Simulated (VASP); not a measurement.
Write the native input for VASP 6.6.1 that does the following.

* Task: single point
* Functional: PBE
* Dispersion: D3(BJ)
* Potentials or basis: VASP PAW PBE potentials, release 64 (Sr_sv, Cl)
* Cutoff: 400 eV
* k mesh: 6 × 6 × 1
* Occupations: gaussian, width 0.02 eV
* Spin: no spin polarisation
* Dipole correction: yes
* Further INCAR settings: ALGO = Normal; EDIFF = 1e-06; NBANDS = 19; NELMDL = -8

The structure of SrCl2 lies in POSCAR:

```
SrCl2
1.0
    4.4887248879      0.0000000000      0.0000000000
   -2.2443624439      3.8873497835      0.0000000000
    0.0000000000      0.0000000000     32.0000000000
Sr Cl
1 2
Direct
    0.0000000000      0.0000000000      0.5000000000
    0.3333333333      0.6666666667      0.5426032494
    0.6666666667      0.3333333333      0.4573967506
```

This cell differs from its parent crystal: biaxial strain +0.020, then relaxed in part.

One way to write it, as run:

INCAR

```
PREC = Accurate
ENCUT = 400
EDIFF = 1E-6
ISMEAR = 0
SIGMA = 0.02
LREAL = F
LASPH = T
NELM = 120
ALGO = Normal
ISIF = 2
LWAVE = F
LCHARG = F
LDIPOL = T
IDIPOL = 3
DIPOL = 0.5 0.5 0.500
GGA = PE
IVDW = 12
NBANDS = 19
GGA_COMPAT = F
NELMDL = -8
```

KPOINTS

```
Automatic mesh
0
Gamma
  6 6 1
```

Potentials or basis: VASP PAW PBE potentials, release 64 (Sr_sv, Cl).

Run with:

```console
$ cat potpaw_PBE.64/Sr_sv/POTCAR potpaw_PBE.64/Cl/POTCAR > POTCAR
$ mpirun -np 1 vasp_std > vasp.out
```

It gave:

```
Largest force              : 0.020 eV/Å
Band gap on the k mesh     : 5.71 eV (least direct gap 5.80 eV)
Dispersion energy per atom : -0.123 eV
```

Caveat: the cell differs from its parent crystal (biaxial strain +0.020, then relaxed in part).

Run time: 2.1 min on 1 thread of Intel Xeon 8481C, on a shared host, peak memory 0.43 GiB.
